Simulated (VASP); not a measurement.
AlN:

```xyz
8
Lattice="3.0972 0.0000 0.0000 -1.5486 2.6822 0.0000 0.0000 0.0000 10.0339" Properties=species:S:1:pos:R:3 pbc="T T T"
Al    0.0000    0.0000   -0.0127
Al    0.0000    1.7881    2.5069
Al    0.0000    0.0000    5.0043
Al    1.5486    0.8941    7.5238
N     0.0000    0.0000    1.8885
N     0.0000    1.7881    4.3970
N     0.0000    0.0000    6.9055
N     1.5486    0.8941    9.4140
```

Base run:

```yaml
Program: VASP 6.6.1
Functional: PBE
Potentials_or_basis: VASP PAW PBE potentials, release 64 (Al, N)
Cutoff: 520 eV
k_mesh: 9 × 9 × 2
Occupations: gaussian, width 0.01 eV
Spin: no spin polarisation
```

Its results: band gap on the k mesh 4.16 eV (least direct gap 4.21 eV); electronic dielectric tensor (diagonal) 4.52, 4.52, 4.65.

Question: The run is repeated on the same cell with these changes: functional from PBE to r2SCAN. What comes out?

Answer: Band gap on the k mesh 4.79 eV (least direct gap 4.90 eV); electronic dielectric tensor (diagonal) 4.19, 4.19, 4.28.

A k mesh can miss the band edges.

Timing: of two timed runs behind this (inputs of 8 atoms), the shorter took 3.9 min of wall time and the longer 31 min, on one MPI rank of AMD EPYC 9R45 (Zen 5) or Intel Xeon 6975P-C (Granite Rapids). Launch command: `mpirun -np 1 vasp_std > vasp.out`. The hosts were shared, so the times are rough.
